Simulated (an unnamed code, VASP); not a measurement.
**MnSe: VASP beside the unnamed code**

```xyz
2
Lattice="0.0000 2.9100 2.9100 2.9100 0.0000 2.9100 2.9100 2.9100 0.0000" Properties=species:S:1:pos:R:3 pbc="T T T"
Mn    0.0000    0.0000    0.0000
Se    4.3650    4.3650    4.3650
```

Alike in both runs: task single point; functional LDA; k mesh 10 × 10 × 10; occupations gaussian, width 0.05 eV; no spin polarisation.

|  | VASP | unnamed code |
| --- | --- | --- |
| version | VASP 6.6.1 | unnamed code |
| potentials or method | VASP PAW LDA potentials, release 64 (Mn_pv, Se) | scalar-relativistic, plane waves, PAW |
| plane-wave cutoff (eV) | 520 | 420 |
| valence electrons in the cell | 19 | 31 |

VASP gave:

| Item | Value |
| --- | --- |
| gap on the k mesh at the Fermi level (eV) | none |
| pressure (GPa) | -20.1 |

**Question.** What did the unnamed code give for the same quantities?

**Answer.** gap on the k mesh at the Fermi level (eV): none; pressure (GPa): -20.2.

LDA's correlation is that of Perdew and Zunger in VASP and of Perdew and Wang (1992) in the unnamed code. A gap of «none» marks a metal or a gap that the smearing closes. VASP's potentials hold 19 valence electrons a cell and the unnamed code's 31, so a difference there can come from the potentials and not from the codes.

How long it took:

|  | VASP | unnamed code |
| --- | --- | --- |
| wall time | not given | 1.3 s |
| run on | 1 core | 4 threads |
| processor | Intel Xeon 8259CL | Intel Xeon Platinum 8259CL (Skylake/Cascade Lake) |
| launch command | `mpirun -np 1 vasp_std > vasp.out` | `dft run input.yaml --threads 4 --pin off --max-ram 9216MiB --backend cpu --events-out ev --progress --plain --runs-dir out` |

Each run was timed once on a host shared with other jobs, which can slow it. A run may also have computed things that aren't shown. The unnamed code was a development build.
